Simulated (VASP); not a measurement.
Wanted: the native input for a VASP 6.6.1 run.

- Task: single point
- Functional: PBE
- Potentials or basis: VASP PAW PBE potentials, release 64 (Tm_3, Hg, Cl), 4f in core
- Cutoff: 500 eV
- k mesh: 4 × 4 × 2
- Occupations: gaussian, width 0.1 eV
- Spin: no spin polarisation
- Dipole correction: no
- Mended: yes
- Further INCAR settings: ALGO = Normal; EDIFF = 1e-06; NBANDS = 37

The structure of TmHgCl lies in POSCAR:

```
TmHgCl
1.0
    4.3064062500      0.0000000000      0.0000000000
    0.0000000000      4.3064062500      0.0000000000
    0.0000000000      0.0000000000      7.8656726300
Tm Hg Cl
2 2 2
Direct
    0.0000000000      0.5000000000      0.7591016900
    0.5000000000      0.0000000000      0.2408983100
    0.0000000000      0.5000000000      0.3619305800
    0.5000000000      0.0000000000      0.6380694200
    0.0000000000      0.0000000000      0.0000000000
    0.5000000000      0.5000000000      0.0000000000
```

The cell was built from a structure type or drawn by symmetry, and may not be a known phase.

These files were run (other wordings do the same):

INCAR

```
SYSTEM = TmHgCl
PREC     = Accurate       ! precision mode
ENCUT    = 500            ! plane-wave cutoff, eV
EDIFF    = 1E-6           ! SCF threshold, eV
ISMEAR   = 0              ! smearing method
SIGMA    = 0.1            ! smearing width, eV
LREAL    = .False.        ! projectors in reciprocal space
LASPH    = .True.         ! aspherical terms in the spheres
NELM     = 200            ! most SCF steps
ALGO     = Normal         ! electronic algorithm
ISIF     = 2              ! what is computed and relaxed
LWAVE    = .False.        ! write WAVECAR
LCHARG   = .False.        ! write CHGCAR
GGA      = PE             ! functional
NBANDS   = 37             ! bands
GGA_COMPAT= .False.      
LMAXMIX  = 6              ! l up to which the mixer works
```

KPOINTS

```
regular mesh
0
Gamma
  4 4 2
  0 0 0
```

Potentials or basis: VASP PAW PBE potentials, release 64 (Tm_3, Hg, Cl), 4f in core.

The run is started by

```sh
$ cat potpaw_PBE.64/Tm_3/POTCAR potpaw_PBE.64/Hg/POTCAR potpaw_PBE.64/Cl/POTCAR > POTCAR
$ mpirun -np 1 vasp_std > vasp.out
```

It gave:

The pressure is -1.0 GPa and the largest force is 0.590 eV/Å. The band gap on the k mesh is zero (bands 28 and 29 overlap by 1.10 eV).

Caveat: the k points lie up to 0.40 Å⁻¹ apart, too coarse for converged energies and pressures of a metal; spin-orbit coupling is left out, which moves the levels of the heavy elements; the 4f electrons are frozen in the core, so they carry no moment and show no levels; the run has no spin polarisation.

It took 38 s on 1 thread of Intel(R) Xeon(R) Platinum 8488C (Sapphire Rapids), on a shared host, peak memory 0.26 GiB.
